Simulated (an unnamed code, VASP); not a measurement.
## YH3O3: VASP beside the unnamed code

POSCAR

```
YH3O3
1.0
    6.3816698534      0.0000000000      0.0000000000
   -3.1908349267      5.5266882116      0.0000000000
    0.0000000000      0.0000000000      3.5180430000
Y H O
2 6 6
Direct
    0.3333333333      0.6666666667      0.8126920000
    0.6666666667      0.3333333333      0.3126920000
    0.8611509900      0.7192269900      0.8507570000
    0.8580760000      0.1388490100      0.8507570000
    0.2807730100      0.1419240000      0.8507570000
    0.1388490100      0.2807730100      0.3507570000
    0.1419240000      0.8611509900      0.3507570000
    0.7192269900      0.8580760000      0.3507570000
    0.6905999900      0.6042409900      0.8081360000
    0.9136410000      0.3094000100      0.8081360000
    0.3957590100      0.0863590000      0.8081360000
    0.3094000100      0.3957590100      0.3081360000
    0.0863590000      0.6905999900      0.3081360000
    0.6042409900      0.9136410000      0.3081360000
```

Contents of INCAR.step1:

```
SYSTEM = YH3O3
ALGO = Normal ; EDIFF = 1E-4
ENCUT = 520 ; GGA = PE
ISMEAR = -1 ; LASPH = .TRUE.
LCHARG = .FALSE. ; LREAL = .FALSE.
LWAVE = .TRUE. ; NBANDS = 45
NELM = 80 ; PREC = Accurate
SIGMA = 0.02
```

File INCAR.step2:

```
SYSTEM = YH3O3
ALGO = Normal ; EDIFF = 1E-8
ENCUT = 520 ; ISIF = 2
ISMEAR = -1 ; ISTART = 1
LASPH = .TRUE. ; LCHARG = .FALSE.
LEFG = .TRUE. ; LMIXTAU = .TRUE.
LREAL = .FALSE. ; LWAVE = .FALSE.
METAGGA = R2SCAN ; NBANDS = 45
NELM = 80 ; PREC = Accurate
SIGMA = 0.02
```

File KPOINTS:

```
k-points
0
G
  4 4 6
  0 0 0
```

Input for the unnamed code:

```yaml
crystal:
  lattice:
    - [6.3816698534, 0.0, 0.0]
    - [-3.1908349267, 5.5266882116, 0.0]
    - [0.0, 0.0, 3.518043]
  atoms:
    - { symbol: "Y", position: [0.3333333333, 0.6666666667, 0.812692] }
    - { symbol: "Y", position: [0.6666666667, 0.3333333333, 0.312692] }
    - { symbol: H, position: [0.86115099, 0.71922699, 0.850757] }
    - { symbol: H, position: [0.858076, 0.13884901, 0.850757] }
    - { symbol: H, position: [0.28077301, 0.141924, 0.850757] }
    - { symbol: H, position: [0.13884901, 0.28077301, 0.350757] }
    - { symbol: H, position: [0.141924, 0.86115099, 0.350757] }
    - { symbol: H, position: [0.71922699, 0.858076, 0.350757] }
    - { symbol: O, position: [0.69059999, 0.60424099, 0.808136] }
    - { symbol: O, position: [0.913641, 0.30940001, 0.808136] }
    - { symbol: O, position: [0.39575901, 0.086359, 0.808136] }
    - { symbol: O, position: [0.30940001, 0.39575901, 0.308136] }
    - { symbol: O, position: [0.086359, 0.69059999, 0.308136] }
    - { symbol: O, position: [0.60424099, 0.913641, 0.308136] }
kpoints:
  mp_grid: { grid: [4, 4, 6] }
scf:
  occupations: { method: fermi_dirac, width: 0.02 }
hamiltonian:
  xc: r2scan
  pseudopotentials: { kind: paw }
output:
  forces: true
  stress: true
  populations: true
  efg:
    quadrupole_moments_barn: { H: 0.00285783, O: -0.02558 }
    contact_densities: true
```

Alike in both runs: task electric field gradients; functional r2SCAN; k mesh 4 × 4 × 6; occupations fermi-dirac, width 0.02 eV; no spin polarisation.

|  | VASP | unnamed code |
| --- | --- | --- |
| version | VASP 6.6.1 | unnamed code |
| potentials or method | VASP PAW PBE potentials, release 64 (Y_sv, H, O) | plane-wave PAW, scalar-relativistic |
| plane-wave cutoff (eV) | 520 | 500 |
| valence electrons in the cell | 64 | 64 |

VASP gave:

| Quantity | Value |
| --- | --- |
| gap on the k mesh at the Fermi level (eV) | 4.45 |
| pressure (GPa) | -3.8 |
| traceless stress, the component that is largest in VASP (GPa) | 1.38 |
| rms of the force components (eV/Å) | 0.130 |
| size of Vzz on the site where it differs most (V/Å²) | 46.9 |

Question: Which values does the unnamed code return?

Answer: gap on the k mesh at the Fermi level (eV): 4.51; pressure (GPa): -4.0; traceless stress, the component that is largest in VASP (GPa): 1.75; rms of the force components (eV/Å): 0.212; size of Vzz on the site where it differs most (V/Å²): 50.1.

VASP's potentials were made for PBE, not for r2SCAN. Atom by atom the forces differ by 0.086 eV/Å (rms over components).

Time and hardware:

- unnamed code: 13 s of wall time on 1 thread of an Intel Xeon 6975P-C (Granite Rapids), started by `dft run input.yaml --threads 1 --pin off --max-ram 2560MiB --backend cpu --events-out ev --progress --plain --runs-dir out`.

Each time is that of a single run on a shared host, so it is rough. A run may also have computed things that aren't shown. The unnamed code was a development build.
